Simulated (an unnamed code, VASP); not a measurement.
**Two plane-wave programs on TiAl3**

Contents of INCAR:

```
SYSTEM = TiAl3
  PREC = Accurate
  ENCUT = 520
  EDIFF = 1E-6
  ISMEAR = 0
  SIGMA = 0.15
  LREAL = .False.
  LASPH = .True.
  NELM = 60
  ALGO = Fast
  ISIF = 2
  LWAVE = .False.
  LCHARG = .False.
  GGA = PS
  NBANDS = 18
```

The input KPOINTS:

```
regular mesh
0
Gamma
  12 12 12
  0 0 0
```

POSCAR

```
TiAl3
1.0
    3.9483448101      0.0000000000      0.0000000000
    0.0000000000      3.9483448101      0.0000000000
    0.0000000000      0.0000000000      3.8298944658
Ti Al
1 3
Direct
    0.0000000000      0.0000000000      0.0000000000
    0.5000000000      0.5000000000      0.0000000000
    0.5000000000      0.0000000000      0.5000000000
    0.0000000000      0.5000000000      0.5000000000
```

Input for the unnamed code:

```yaml
crystal:
  lattice:
    - [3.9483448101, 0.0, 0.0]
    - [0.0, 3.9483448101, 0.0]
    - [0.0, 0.0, 3.8298944658]
  atoms:
    - { symbol: Ti, position: [0.0, 0.0, 0.0] }
    - { symbol: Al, position: [0.5, 0.5, 0.0] }
    - { symbol: Al, position: [0.5, 0.0, 0.5] }
    - { symbol: Al, position: [0.0, 0.5, 0.5] }
basis:
  ecutwfc: 420
kpoints:
  mp_grid: { grid: [12, 12, 12] }
hamiltonian:
  xc: pbesol
scf:
  occupations: { method: gaussian, width: 0.15 }
output:
  forces: true
  stress: true
  eigenvalues: true
```

Change from the starting cell: strain +0.000 along x and y, -0.030 along z, atoms carried along.

Alike in both runs: task single point; functional PBEsol; k mesh 12 × 12 × 12; occupations gaussian, width 0.15 eV; no spin polarisation.

|  | VASP | unnamed code |
| --- | --- | --- |
| version | VASP 6.6.1 | unnamed code |
| potentials or method | VASP PAW PBE potentials, release 64 (Ti_sv, Al) | scalar-relativistic, plane waves, PAW |
| plane-wave cutoff (eV) | 520 | 420 |
| valence electrons in the cell | 21 | 21 |

The unnamed code gave:

- gap on the k mesh at the Fermi level (eV): none
- pressure (GPa): 3.7
- traceless stress, the component that is largest in VASP (GPa): 2.71

Problem. Estimate VASP's values.

Solution. gap on the k mesh at the Fermi level (eV): none; pressure (GPa): 3.8; traceless stress, the component that is largest in VASP (GPa): 2.71.

VASP's potentials were made for PBE, not for PBEsol. A gap of «none» marks a metal or a gap that the smearing closes.

Cost of the runs:

- unnamed code: 4.1 s of wall time on 2 threads of an Arm Neoverse V2, started by `dft run input.yaml --threads 2 --pin off --max-ram 5120MiB --backend cpu --events-out ev --progress --plain --runs-dir out`.

Each time is that of a single run on a shared host, so it is rough. A run may also have computed things that aren't shown. The unnamed code was a development build.
